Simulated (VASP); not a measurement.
# Cr (Pm-3n) in VASP: a series of runs

Runs on Cr. Level: revPBE. Tasks: single point, relaxation of cell and atoms.

Program: VASP 6.6.1. These are calculated values, not measurements. Logs are shortened: lines on timing, memory, paths and dates and some standing lists are left out, and cuts for length are marked.

**1. The cell of the first run**

It takes space group Pm-3n (No. 223, cubic). The conventional cell has a = 4.565 Å, b = 4.565 Å, c = 4.565 Å, α = 90.00°, β = 90.00°, γ = 90.00°. Cr (site symmetry m-3) has 12 Cr at 2.55 Å within 3.4 Å. Within 3.0 Å of Cr (site symmetry -4m2) lie 14 Cr at 2.28 to 2.80 Å.

**2. Single point, revPBE**

Contents of INCAR:

```
SYSTEM = Cr
PREC = Accurate
ENCUT = 520
EDIFF = 1E-7
ISMEAR = -1
SIGMA = 0.1
LREAL = .FALSE.
LASPH = .TRUE.
NELM = 60
ALGO = Normal
ISIF = 2
LWAVE = .FALSE.
LCHARG = .FALSE.
GGA = RE
NBANDS = 58
```

Contents of KPOINTS:

```
regular mesh
0
G
  6 6 6
  0 0 0
```

Contents of POSCAR:

```
Cr
1.0
    4.5646455447      0.0000000000      0.0000000000
    0.0000000000      4.5646455447      0.0000000000
    0.0000000000      0.0000000000      4.5646455447
Cr
8
Direct
    1.0000000000      0.0000000000      0.0000000000
    0.5000000000      0.5000000000      0.5000000000
    0.2500000000      0.0000000000      0.5000000000
    0.7500000000      1.0000000000      0.5000000000
    0.5000000000      0.2500000000      1.0000000000
    0.5000000000      0.7500000000      0.0000000000
    0.0000000000      0.5000000000      0.2500000000
    0.0000000000      0.5000000000      0.7500000000
```

Potentials or basis: VASP PAW PBE potentials, release 64 (Cr_pv).

Started as:

```sh
$ cat potpaw_PBE.64/Cr_pv/POTCAR > POTCAR
$ mpirun -np 1 vasp_std > vasp.out
```

OUTCAR:

```text
SYSTEM = Cr
   PREC = Accurate
   ENCUT = 520
   EDIFF = 1E-7
   ISMEAR = -1
   LREAL = .FALSE.
   LASPH = .TRUE.
   NELM = 60
   ISIF = 2
   GGA = RE

 ion  position               nearest neighbor table
   1  0.000  0.000  0.000-   3 2.55   4 2.55   5 2.55   6 2.55   7 2.55   8 2.55   3 2.55   4 2.55
                             7 2.55   8 2.55   5 2.55   6 2.55
   2  0.500  0.500  0.500-   3 2.55   4 2.55   5 2.55   6 2.55   7 2.55   8 2.55   5 2.55   6 2.55
                             3 2.55   4 2.55   7 2.55   8 2.55
   3  0.250  0.000  0.500-   4 2.28   4 2.28   1 2.55   1 2.55   2 2.55   2 2.55   8 2.80   5 2.80
                             5 2.80   6 2.80   6 2.80   7 2.80   8 2.80   7 2.80
   4  0.750  0.000  0.500-   3 2.28   3 2.28   1 2.55   1 2.55   2 2.55   2 2.55   8 2.80   5 2.80
                             5 2.80   6 2.80   6 2.80   7 2.80   8 2.80   7 2.80
   5  0.500  0.250  0.000-   6 2.28   6 2.28   1 2.55   2 2.55   2 2.55   1 2.55   8 2.80   4 2.80
                             3 2.80   4 2.80   3 2.80   7 2.80   7 2.80   8 2.80
   6  0.500  0.750  0.000-   5 2.28   5 2.28   1 2.55   2 2.55   2 2.55   1 2.55   8 2.80   4 2.80
                             3 2.80   4 2.80   3 2.80   7 2.80   7 2.80   8 2.80
   7  0.000  0.500  0.250-   8 2.28   8 2.28   1 2.55   2 2.55   1 2.55   2 2.55   3 2.80   4 2.80
                             5 2.80   3 2.80   4 2.80   6 2.80   5 2.80   6 2.80
   8  0.000  0.500  0.750-   7 2.28   7 2.28   1 2.55   2 2.55   1 2.55   2 2.55   3 2.80   4 2.80
                             5 2.80   3 2.80   4 2.80   6 2.80   5 2.80   6 2.80

  LATTYP: Found a simple cubic cell.
 ALAT       =     4.5646455447

  Lattice vectors:

 A1 = (   4.5646455447,   0.0000000000,   0.0000000000)
 A2 = (   0.0000000000,   4.5646455447,   0.0000000000)
 A3 = (   0.0000000000,   0.0000000000,   4.5646455447)

Analysis of symmetry for initial positions (statically):
=====================================================================
 Subroutine PRICEL returns:
 Original cell was already a primitive cell.

 Routine SETGRP: Setting up the symmetry group for a
 simple cubic supercell.

 Subroutine GETGRP returns: Found 48 space group operations
 (whereof 24 operations were pure point group operations)
 out of a pool of 48 trial point group operations.

The static configuration has the point symmetry T_h .
 The point group associated with its full space group is O_h .

Analysis of symmetry for dynamics (positions and initial velocities):
=====================================================================
 Subroutine PRICEL returns:
 Original cell was already a primitive cell.

 Routine SETGRP: Setting up the symmetry group for a
 simple cubic supercell.

 Subroutine GETGRP returns: Found 48 space group operations
 (whereof 24 operations were pure point group operations)
 out of a pool of 48 trial point group operations.

The dynamic configuration has the point symmetry T_h .
 The point group associated with its full space group is O_h .

 Subroutine INISYM returns: Found 48 space group operations
 (whereof 24 operations are pure point group operations),
 and found     1 'primitive' translations

----------------------------------------------------------------------------------------

                                     Primitive cell

  volume of cell :      95.1089

  direct lattice vectors                    reciprocal lattice vectors
     4.564645545  0.000000000  0.000000000     0.219075061  0.000000000  0.000000000
     0.000000000  4.564645545  0.000000000     0.000000000  0.219075061  0.000000000
     0.000000000  0.000000000  4.564645545     0.000000000  0.000000000  0.219075061

  length of vectors
     4.564645545  4.564645545  4.564645545     0.219075061  0.219075061  0.219075061

  position of ions in fractional coordinates (direct lattice)
     0.000000000  0.000000000  0.000000000
     0.500000000  0.500000000  0.500000000
     0.250000000  0.000000000  0.500000000
     0.750000000  0.000000000  0.500000000
     0.500000000  0.250000000  0.000000000
     0.500000000  0.750000000  0.000000000
     0.000000000  0.500000000  0.250000000
     0.000000000  0.500000000  0.750000000

  ion indices of the primitive-cell ions
   primitive index   ion index
                 1           1
                 2           2
                 3           3
                 4           4
                 5           5
                 6           6
                 7           7
                 8           8

----------------------------------------------------------------------------------------

 KPOINTS: regular mesh

Automatic generation of k-mesh.
 Grid dimensions read from file:
 generate k-points for:    6    6    6

 Generating k-lattice:

  Cartesian coordinates                     Fractional coordinates (reciprocal lattice)
     0.036512510  0.000000000  0.000000000     0.166666667  0.000000000  0.000000000
     0.000000000  0.036512510  0.000000000     0.000000000  0.166666667  0.000000000
     0.000000000  0.000000000  0.036512510     0.000000000  0.000000000  0.166666667

  Length of vectors
     0.036512510  0.036512510  0.036512510

  Shift w.r.t. Gamma in fractional coordinates (k-lattice)
     0.000000000  0.000000000  0.000000000

 Subroutine IBZKPT returns following result:
 ===========================================

 Found     20 irreducible k-points:

 Following reciprocal coordinates:
            Coordinates               Weight
  0.000000  0.000000  0.000000      1.000000
  0.166667  0.000000  0.000000      6.000000
  0.333333  0.000000  0.000000      6.000000
  0.500000  0.000000  0.000000      3.000000
  0.166667  0.166667  0.000000     12.000000
  0.333333  0.166667  0.000000     24.000000
[... 12 lines left out ...]
  0.500000  0.500000  0.333333      6.000000
  0.500000  0.500000  0.500000      1.000000
   k-points           NKPTS =     20   k-points in BZ     NKDIM =     20   number of bands    NBANDS=     58
   number of dos      NEDOS =    301   number of ions     NIONS =      8
   total plane-waves  NPLWV =  46656
   dimension x,y,z NGX =    36 NGY =   36 NGZ =   36
   dimension x,y,z NGXF=    72 NGYF=   72 NGZF=   72
   ions per type =               8
   NGX,Y,Z   is equivalent  to a cutoff of  13.11, 13.11, 13.11 a.u.
   NGXF,Y,Z  is equivalent  to a cutoff of  26.22, 26.22, 26.22 a.u.
 SYSTEM =  Cr
   PREC   = accura    normal or accurate (medium, high low for compatibility)
   ISTART =      0    job   : 0-new  1-cont  2-samecut
   ICHARG =      2    charge: 1-file 2-atom 10-const
   ISPIN  =      1    spin polarized calculation?
   LNONCOLLINEAR =      F non collinear calculations
   LSORBIT =      F    spin-orbit coupling
   LASPH  =      T    aspherical Exc in radial PAW
   ENCUT  =  520.0 eV  38.22 Ry    6.18 a.u.   8.49  8.49  8.49*2*pi/ulx,y,z
   NELM   =     60;   NELMIN=  2; NELMDL= -5     # of ELM steps
   EDIFF  = 0.1E-06   stopping-criterion for ELM
   LREAL  =      F    real-space projection
   EDIFFG = 0.1E-05   stopping-criterion for IOM
   NSW    =      0    number of steps for IOM
   IBRION =     -1    ionic relax: 0-MD 1-quasi-New 2-CG
   NFREE  =      0    steps in history (QN), initial steepest desc. (CG)
   ISIF   =      2    stress and relaxation
   ISYM   =      2    0-nonsym 1-usesym 2-fastsym
   POTIM  = 0.5000    time-step for ionic-motion
   TEBEG  =    0.0;   TEEND  =   0.0 temperature during run
   PSTRESS=    0.0 pullay stress
   NELECT =      96.0000    total number of electrons
   NUPDOWN=      -1.0000    fix difference up-down
   EMIN   =  10.00;   EMAX   =-10.00  energy-range for DOS
   EFERMI =   0.00;   METHOD = LEGACY
   ISMEAR =    -1;   SIGMA  =   0.10  broadening in eV -4-tet -1-fermi 0-gaus
   EFERMI_NEDOS =   21; number of points for ismear=-14 and -15
   IALGO  =     38    algorithm
   IMIX   =      4    mixing-type and parameters
     AMIX     =   0.40;   BMIX     =  1.00
     AMIX_MAG =   1.60;   BMIX_MAG =  1.00
  volume/ion in A,a.u.               =      11.89        80.23
  Fermi-wavevector in a.u.,A,eV,Ry     =   1.642195  3.103299 36.692273  2.696806
  Thomas-Fermi vector in A             =   2.732539
   LORBIT       =      0    0 simple, 1 ext, 2 COOP (PROOUT), +10 PAW based schemes
   GGA     = RE    functional components
   LHFCALC =     F    Hartree Fock is set to
   AEXX    =    0.0000 exact exchange contribution
   IVDW    =     0    specifies the selected vdW correction
   LEPSILON=     F    determine dielectric tensor
   LRPA    =     F    only Hartree local field effects (RPA)
 non-spin polarized calculation
  energy-cutoff  :      520.00
  volume of cell :       95.11
 maximum number of plane-waves:      2576
 NGX is ok and might be reduce to    36
   NGX = 17   NGY = 17   NGZ = 17

 number of electron      95.9999918 magnetization

 Free energy of the ion-electron system (eV)
  ---------------------------------------------------
  ext. energy  EPLUGINS =         0.00000000
  ---------------------------------------------------
  free energy    TOTEN  =       -72.35877698 eV

  energy without entropy =      -72.15179751  energy(sigma->0) =      -72.25528725

 E-fermi :  10.4941     XC(G=0): -13.4106

 val. band max:       10.4701932154   @ k =   0.5000   0.1667   0.0000
 cond. band min:      10.5193155470   @ k =   0.5000   0.3333   0.0000
 fundamental gap:      0.0491223317
 Fermi energy:        10.4940792448

 k-point     1 :       0.0000    0.0000    0.0000
  band No.  band energies     occupation
      1     -33.1929      2.00000
      2     -33.1929      2.00000
      3     -33.0902      2.00000
      4     -32.8913      2.00000
      5     -32.8913      2.00000
      6     -32.8913      2.00000
[... 50 lines left out ...]
     57      11.5772      0.00004
     58      11.9519      0.00000

 k-point     2 :       0.1667    0.0000    0.0000
  band No.  band energies     occupation
      1     -33.1981      2.00000
      2     -33.1626      2.00000
      3     -33.0572      2.00000
      4     -32.8855      2.00000
      5     -32.8855      2.00000
      6     -32.8509      2.00000
[... 1093 lines left out ...]
      2     -32.7489      2.00000
      3     -32.7489      2.00000
      4     -32.7489      2.00000
      5     -32.7489      2.00000
      6     -32.7489      2.00000
[... 50 lines left out ...]
     57      12.1955      0.00000
     58      12.1955      0.00000

------------------------ aborting loop because EDIFF is reached ----------------------------------------

  FORCE on cell =-STRESS in cart. coord.  units (eV):
  Direction    XX          YY          ZZ          XY          YZ          ZX
  --------------------------------------------------------------------------------------
  -------------------------------------------------------------------------------------
  Total       -0.2014190     -0.2014190     -0.2014190      0.0000000     -0.0000000     -0.0000000
  in kB       -3.3930470     -3.3930470     -3.3930470      0.0000000     -0.0000000     -0.0000000
  external PRESSURE =      -3.3930470 kB  Pullay stress =       0.0000000 kB

 VOLUME and BASIS-vectors are now :
 -----------------------------------------------------------------------------
  energy-cutoff  :      520.00
  volume of cell :       95.11
      direct lattice vectors                 reciprocal lattice vectors
     4.564645545  0.000000000  0.000000000     0.219075061  0.000000000  0.000000000
     0.000000000  4.564645545  0.000000000     0.000000000  0.219075061  0.000000000
     0.000000000  0.000000000  4.564645545     0.000000000  0.000000000  0.219075061

 POSITION                                       TOTAL-FORCE (eV/Angst)
 -----------------------------------------------------------------------------------
      0.00000      0.00000      0.00000        -0.000000     -0.000000     -0.000000
      2.28232      2.28232      2.28232        -0.000000     -0.000000     -0.000000
      1.14116      0.00000      2.28232        -0.000000     -0.000000      0.000000
      3.42348      0.00000      2.28232         0.000000      0.000000      0.000000
      2.28232      1.14116      0.00000         0.000000      0.000000     -0.000000
      2.28232      3.42348      0.00000         0.000000     -0.000000      0.000000
      0.00000      2.28232      1.14116         0.000000      0.000000     -0.000000
      0.00000      2.28232      3.42348        -0.000000     -0.000000     -0.000000
 -----------------------------------------------------------------------------------
    total drift:                                0.000000      0.000000     -0.000000

  FREE ENERGIE OF THE ION-ELECTRON SYSTEM (eV)
  ---------------------------------------------------
  free  energy   TOTEN  =       -72.3587769816 eV

  energy  without entropy=      -72.1517975085  energy(sigma->0) =      -72.25528725
```

It took 94 s on 1 thread of AMD EPYC 9R45 (Zen 5), shared host; peak memory 0.2 GiB.

Results:

```yaml
Free_energy: -72.3588 eV
Pressure: -0.3 GPa
Band_gap_on_the_k_mesh: zero (band 48 reaches 10.61 eV, above the bottom of band 49 at 10.21 eV)
```

Levels at points of the mesh, in eV from the Fermi level:
```csv
k point,band 44,band 45,band 46,band 47,band 48,band 49,band 50,band 51,band 52,band 53
"(0.00, 0.00, 0.00)",-1.36,-1.03,-1.03,-0.29,-0.29,-0.29,0.81,0.81,0.81,0.85
"(0.50, 0.00, 0.00)",-0.90,-0.76,-0.76,-0.60,-0.60,0.34,0.34,0.36,0.36,0.61
"(0.50, 0.50, 0.00)",-1.09,-0.76,-0.50,-0.50,0.07,0.07,0.08,0.24,0.62,0.93
"(0.50, 0.50, 0.50)",-0.96,-0.96,-0.96,-0.96,-0.96,0.71,0.71,0.71,0.71,0.71
```

Caveat: the PAW data sets were made with another functional, which shifts forces and pressure a little; the run has no spin polarisation. Spin polarisation is off, so any magnetic state and its effect on volume and gap are missing.

[end of part 1 of 2]
